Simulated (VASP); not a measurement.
# Cr (Cmcm) in VASP: further runs

The runs below take Cr through single point, with PBE.

All numbers are computed with VASP 6.6.1; they aren't measurements. Logs are shortened: lines on timing, memory, paths and dates and some standing lists are left out, and cuts for length are marked.

### 1 The cell of the first run

Symmetry: Cmcm, No. 63, orthorhombic system. Conventional cell: a = 2.294 Å, b = 4.934 Å, c = 4.064 Å, α = 90.00°, β = 90.00°, γ = 90.00°. Cr (site symmetry m2m) has 12 Cr at 2.29 to 2.72 Å within 3.0 Å.

### 2 Single point, PBE

Input file INCAR:

```
PREC     = Accurate       # precision mode
ENCUT    = 520            # plane-wave cutoff, eV
EDIFF    = 1E-6           # SCF threshold, eV
ISMEAR   = -1             # smearing method
SIGMA    = 0.05           # smearing width, eV
LREAL    = False          # projectors in reciprocal space
LASPH    = True           # aspherical terms in the spheres
NELM     = 80             # most SCF steps
ALGO     = Normal         # electronic algorithm
ISIF     = 2              # what is computed and relaxed
LWAVE    = False          # write WAVECAR
LCHARG   = False          # write CHGCAR
GGA      = PE             # functional
NBANDS   = 19             # bands
```

Input file KPOINTS:

```
Automatic mesh
0
Gamma
  13 13 7
```

Input file POSCAR:

```
Cr
1.0
    1.1470505050     -2.4670251200      0.0000000000
    1.1470505050      2.4670251200      0.0000000000
    0.0000000000      0.0000000000      4.0643107400
Cr
2
Direct
    0.8705325800      0.1294674200      0.7500000000
    0.1294674200      0.8705325800      0.2500000000
```

Potentials or basis: VASP PAW PBE potentials, release 64 (Cr_pv).

Started as:

```bash
$ cat potpaw_PBE.64/Cr_pv/POTCAR > POTCAR
$ mpirun -np 1 vasp_std > vasp.out
```

OUTCAR:

```text
PREC = Accurate
   ENCUT = 520
   EDIFF = 1E-6
   ISMEAR = -1
   LREAL = False
   LASPH = True
   NELM = 80
   ISIF = 2
   GGA = PE

 ion  position               nearest neighbor table
   1  0.871  0.129  0.750-   2 2.40   2 2.40   2 2.62   2 2.62   2 2.62   2 2.62
   2  0.129  0.871  0.250-   1 2.40   1 2.40   1 2.62   1 2.62   1 2.62   1 2.62

  LATTYP: Found a base centered orthorhombic cell.
 ALAT       =     2.2941010100
 B/A-ratio  =     2.1507554456
 C/A-ratio  =     1.7716354782

  Lattice vectors:

 A1 = (   1.1470505050,  -2.4670251200,   0.0000000000)
 A2 = (   1.1470505050,   2.4670251200,   0.0000000000)
 A3 = (   0.0000000000,   0.0000000000,   4.0643107400)

Analysis of symmetry for initial positions (statically):
=====================================================================
 Subroutine PRICEL returns:
 Original cell was already a primitive cell.

 Routine SETGRP: Setting up the symmetry group for a
 base centered orthorhombic supercell.

 Subroutine GETGRP returns: Found  8 space group operations
 (whereof  4 operations were pure point group operations)
 out of a pool of  8 trial point group operations.

The static configuration has the point symmetry C_2h.
 The point group associated with its full space group is D_2h.

Analysis of symmetry for dynamics (positions and initial velocities):
=====================================================================
 Subroutine PRICEL returns:
 Original cell was already a primitive cell.

 Routine SETGRP: Setting up the symmetry group for a
 base centered orthorhombic supercell.

 Subroutine GETGRP returns: Found  8 space group operations
 (whereof  4 operations were pure point group operations)
 out of a pool of  8 trial point group operations.

The dynamic configuration has the point symmetry C_2h.
 The point group associated with its full space group is D_2h.

 Subroutine INISYM returns: Found  8 space group operations
 (whereof  4 operations are pure point group operations),
 and found     1 'primitive' translations

----------------------------------------------------------------------------------------

                                     Primitive cell

  volume of cell :      23.0024

  direct lattice vectors                    reciprocal lattice vectors
     1.147050505 -2.467025120  0.000000000     0.435900597 -0.202673250  0.000000000
     1.147050505  2.467025120  0.000000000     0.435900597  0.202673250  0.000000000
     0.000000000  0.000000000  4.064310740     0.000000000  0.000000000  0.246044179

  length of vectors
     2.720650254  2.720650254  4.064310740     0.480713820  0.480713820  0.246044179

  position of ions in fractional coordinates (direct lattice)
     0.870532580  0.129467420  0.750000000
     0.129467420  0.870532580  0.250000000

  ion indices of the primitive-cell ions
   primitive index   ion index
                 1           1
                 2           2

----------------------------------------------------------------------------------------

 KPOINTS: Automatic mesh

Automatic generation of k-mesh.
 Grid dimensions read from file:
 generate k-points for:   13   13    7

 Generating k-lattice:

  Cartesian coordinates                     Fractional coordinates (reciprocal lattice)
     0.033530815 -0.015590250  0.000000000     0.076923077 -0.000000000  0.000000000
     0.033530815  0.015590250  0.000000000    -0.000000000  0.076923077  0.000000000
     0.000000000  0.000000000  0.035149168     0.000000000  0.000000000  0.142857143

  Length of vectors
     0.036977986  0.036977986  0.035149168

  Shift w.r.t. Gamma in fractional coordinates (k-lattice)
     0.000000000  0.000000000  0.000000000

 Subroutine IBZKPT returns following result:
 ===========================================

 Found    196 irreducible k-points:

 Following reciprocal coordinates:
            Coordinates               Weight
  0.000000  0.000000  0.000000      1.000000
  0.076923  0.000000  0.000000      4.000000
  0.153846 -0.000000  0.000000      4.000000
  0.230769 -0.000000  0.000000      4.000000
  0.307692 -0.000000  0.000000      4.000000
  0.384615 -0.000000  0.000000      4.000000
[... 16 lines left out ...]
  0.384615  0.153846  0.000000      4.000000
  0.461538  0.153846  0.000000      4.000000
 [... further k-points ...]
   k-points           NKPTS =    196   k-points in BZ     NKDIM =    196   number of bands    NBANDS=     19
   number of dos      NEDOS =    301   number of ions     NIONS =      2
   total plane-waves  NPLWV =  12000
   dimension x,y,z NGX =    20 NGY =   20 NGZ =   30
   dimension x,y,z NGXF=    40 NGYF=   40 NGZF=   60
   ions per type =               2
   NGX,Y,Z   is equivalent  to a cutoff of  12.22, 12.22, 12.27 a.u.
   NGXF,Y,Z  is equivalent  to a cutoff of  24.44, 24.44, 24.54 a.u.
 SYSTEM =  unknown system
   PREC   = accura    normal or accurate (medium, high low for compatibility)
   ISTART =      0    job   : 0-new  1-cont  2-samecut
   ICHARG =      2    charge: 1-file 2-atom 10-const
   ISPIN  =      1    spin polarized calculation?
   LNONCOLLINEAR =      F non collinear calculations
   LSORBIT =      F    spin-orbit coupling
   LASPH  =      T    aspherical Exc in radial PAW
   ENCUT  =  520.0 eV  38.22 Ry    6.18 a.u.   5.06  5.06  7.56*2*pi/ulx,y,z
   NELM   =     80;   NELMIN=  2; NELMDL= -5     # of ELM steps
   EDIFF  = 0.1E-05   stopping-criterion for ELM
   LREAL  =      F    real-space projection
   EDIFFG = 0.1E-04   stopping-criterion for IOM
   NSW    =      0    number of steps for IOM
   IBRION =     -1    ionic relax: 0-MD 1-quasi-New 2-CG
   NFREE  =      0    steps in history (QN), initial steepest desc. (CG)
   ISIF   =      2    stress and relaxation
   ISYM   =      2    0-nonsym 1-usesym 2-fastsym
   POTIM  = 0.5000    time-step for ionic-motion
   TEBEG  =    0.0;   TEEND  =   0.0 temperature during run
   PSTRESS=    0.0 pullay stress
   NELECT =      24.0000    total number of electrons
   NUPDOWN=      -1.0000    fix difference up-down
   EMIN   =  10.00;   EMAX   =-10.00  energy-range for DOS
   EFERMI =   0.00;   METHOD = LEGACY
   ISMEAR =    -1;   SIGMA  =   0.05  broadening in eV -4-tet -1-fermi 0-gaus
   EFERMI_NEDOS =   21; number of points for ismear=-14 and -15
   IALGO  =     38    algorithm
   IMIX   =      4    mixing-type and parameters
     AMIX     =   0.40;   BMIX     =  1.00
     AMIX_MAG =   1.60;   BMIX_MAG =  1.00
  volume/ion in A,a.u.               =      11.50        77.61
  Fermi-wavevector in a.u.,A,eV,Ry     =   1.660431  3.137760 37.511698  2.757032
  Thomas-Fermi vector in A             =   2.747669
   LORBIT       =      0    0 simple, 1 ext, 2 COOP (PROOUT), +10 PAW based schemes
   GGA     = PE    functional components
   LHFCALC =     F    Hartree Fock is set to
   AEXX    =    0.0000 exact exchange contribution
   IVDW    =     0    specifies the selected vdW correction
   LEPSILON=     F    determine dielectric tensor
   LRPA    =     F    only Hartree local field effects (RPA)
 non-spin polarized calculation
  energy-cutoff  :      520.00
  volume of cell :       23.00
 maximum number of plane-waves:       646
   NGX = 11   NGY = 11   NGZ = 15

 number of electron      23.9999987 magnetization

 Free energy of the ion-electron system (eV)
  ---------------------------------------------------
  ext. energy  EPLUGINS =         0.00000000
  ---------------------------------------------------
  free energy    TOTEN  =       -18.37645446 eV

  energy without entropy =      -18.35296191  energy(sigma->0) =      -18.36470818

 E-fermi :  11.0057     XC(G=0): -13.6682

 val. band max:       11.0032556593   @ k =   0.3846   0.0769   0.0000
 cond. band min:      11.0080583550   @ k =  -0.4615   0.4615   0.4286
 fundamental gap:      0.0048026957
 Fermi energy:        11.0056962648

 k-point     1 :       0.0000    0.0000    0.0000
  band No.  band energies     occupation
      1     -32.4726      2.00000
      2     -31.9205      2.00000
      3     -31.6719      2.00000
      4     -31.5137      2.00000
      5     -31.4201      2.00000
      6     -31.4088      2.00000
[... 11 lines left out ...]
     18      13.5774      0.00000
     19      18.3518      0.00000

 k-point     2 :       0.0769    0.0000    0.0000
  band No.  band energies     occupation
      1     -32.4532      2.00000
      2     -31.9224      2.00000
      3     -31.6799      2.00000
      4     -31.5146      2.00000
      5     -31.4914      2.00000
      6     -31.4749      2.00000
[... 11 lines left out ...]
     18      14.2193      0.00000
     19      18.3502      0.00000

 k-point     3 :       0.1538   -0.0000    0.0000
  band No.  band energies     occupation
      1     -32.3984      2.00000
      2     -31.9296      2.00000
      3     -31.7396      2.00000
      4     -31.6572      2.00000
      5     -31.6459      2.00000
      6     -31.5180      2.00000
[... 11 lines left out ...]
     18      15.8036      0.00000
     19      18.3474      0.00000

 k-point     4 :       0.2308   -0.0000    0.0000
  band No.  band energies     occupation
      1     -32.3178      2.00000
      2     -32.0179      2.00000
      3     -31.9111      2.00000
      4     -31.9088      2.00000
      5     -31.6931      2.00000
      6     -31.5257      2.00000
[... 11 lines left out ...]
     18      17.5341      0.00000
     19      18.3489      0.00000

 k-point     5 :       0.3077   -0.0000    0.0000
  band No.  band energies     occupation
      1     -32.2942      2.00000
      2     -32.2266      2.00000
      3     -32.1735      2.00000
      4     -31.9265      2.00000
      5     -31.7170      2.00000
      6     -31.5391      2.00000
[... 11 lines left out ...]
     18      18.3494      0.00000
     19      18.3556      0.00000

 k-point     6 :       0.3846   -0.0000    0.0000
  band No.  band energies     occupation
      1     -32.5286      2.00000
      2     -32.3878      2.00000
      3     -32.1445      2.00000
      4     -31.9311      2.00000
      5     -31.7352      2.00000
      6     -31.5563      2.00000
[... 11 lines left out ...]
     18      18.3515      0.00000
     19      18.3550      0.00000

 k-point     7 :       0.4615   -0.0000    0.0000
  band No.  band energies     occupation
      1     -32.6598      2.00000
      2     -32.5073      2.00000
      3     -32.0944      2.00000
      4     -31.9329      2.00000
      5     -31.7454      2.00000
      6     -31.5697      2.00000
[... 11 lines left out ...]
     18      18.3525      0.00000
     19      18.3536      0.00000

 k-point     8 :       0.0769    0.0769    0.0000
  band No.  band energies     occupation
      1     -32.4132      2.00000
      2     -31.9116      2.00000
      3     -31.7001      2.00000
      4     -31.6746      2.00000
      5     -31.6387      2.00000
      6     -31.5077      2.00000
[... 256 lines left out ...]
 k-point    20 :       0.1538    0.1538    0.0000
  band No.  band energies     occupation
      1     -32.2687      2.00000
      2     -32.2505      2.00000
      3     -32.1868      2.00000
      4     -31.8813      2.00000
      5     -31.6804      2.00000
      6     -31.5082      2.00000
[... 11 lines left out ...]
     18      18.3497      0.00000
     19      18.5287      0.00000

 k-point    21 :       0.2308    0.1538    0.0000
  band No.  band energies     occupation
      1     -32.4889      2.00000
      2     -32.3973      2.00000
      3     -32.1869      2.00000
      4     -31.8904      2.00000
      5     -31.7076      2.00000
      6     -31.5239      2.00000
[... 11 lines left out ...]
     18      18.3514      0.00000
     19      18.3554      0.00000

 k-point    22 :       0.3077    0.1538    0.0000
  band No.  band energies     occupation
      1     -32.6325      2.00000
      2     -32.5129      2.00000
      3     -32.1147      2.00000
      4     -31.9137      2.00000
      5     -31.7462      2.00000
      6     -31.5536      2.00000
[... 11 lines left out ...]
     18      18.3533      0.00000
     19      18.3545      0.00000

 k-point    23 :       0.3846    0.1538    0.0000
  band No.  band energies     occupation
      1     -32.6510      2.00000
      2     -32.5100      2.00000
      3     -32.0701      2.00000
      4     -31.9476      2.00000
      5     -31.7862      2.00000
      6     -31.5891      2.00000
[... 11 lines left out ...]
     18      18.3513      0.00000
     19      18.3536      0.00000

 k-point    24 :       0.4615    0.1538    0.0000
  band No.  band energies     occupation
      1     -32.5427      2.00000
      2     -32.3888      2.00000
      3     -32.0702      2.00000
      4     -31.9854      2.00000
      5     -31.8162      2.00000
      6     -31.6156      2.00000
[... 11 lines left out ...]
     18      18.3520      0.00000
     19      18.3542      0.00000

 [... further k-points ...]

------------------------ aborting loop because EDIFF is reached ----------------------------------------

  FORCE on cell =-STRESS in cart. coord.  units (eV):
  Direction    XX          YY          ZZ          XY          YZ          ZX
  --------------------------------------------------------------------------------------
  -------------------------------------------------------------------------------------
  Total        1.0450215      0.5732650      1.4836417      0.0000000     -0.0000000      0.0000000
  in kB       72.7885011     39.9294181    103.3395581      0.0000000     -0.0000000      0.0000000
  external PRESSURE =      72.0191591 kB  Pullay stress =       0.0000000 kB

 VOLUME and BASIS-vectors are now :
 -----------------------------------------------------------------------------
  energy-cutoff  :      520.00
  volume of cell :       23.00
      direct lattice vectors                 reciprocal lattice vectors
     1.147050505 -2.467025120  0.000000000     0.435900597 -0.202673250  0.000000000
     1.147050505  2.467025120  0.000000000     0.435900597  0.202673250  0.000000000
     0.000000000  0.000000000  4.064310740     0.000000000  0.000000000  0.246044179

 POSITION                                       TOTAL-FORCE (eV/Angst)
 -----------------------------------------------------------------------------------
      1.14705     -1.82823      3.04823         0.000000      0.178186     -0.000000
      1.14705      1.82823      1.01608         0.000000     -0.178186      0.000000
 -----------------------------------------------------------------------------------
    total drift:                               -0.000000     -0.000000      0.000000

  FREE ENERGIE OF THE ION-ELECTRON SYSTEM (eV)
  ---------------------------------------------------
  free  energy   TOTEN  =       -18.3764544599 eV

  energy  without entropy=      -18.3529619082  energy(sigma->0) =      -18.36470818
```

It took 37 s on 1 thread of AMD EPYC 9R45 (Zen 5), shared host; peak memory 0.15 GiB.

What came out:

```yaml
Free_energy: -18.3765 eV
Pressure: 7.2 GPa
Largest_force: 0.178 eV/Å
Band_gap_on_the_k_mesh: zero (band 12 reaches 11.31 eV, above the bottom of band 13 at 10.69 eV)
```

Forces on the atoms (eV/Å):
```
Cr   0.000  0.178  0.000
Cr   0.000 -0.178  0.000
```

Stress tensor (GPa, compression positive):
```
 7.28  0.00  0.00
 0.00  3.99  0.00
 0.00  0.00 10.33
```

Caveat: the run has no spin polarisation.

(Continued in part 2 of 2.)
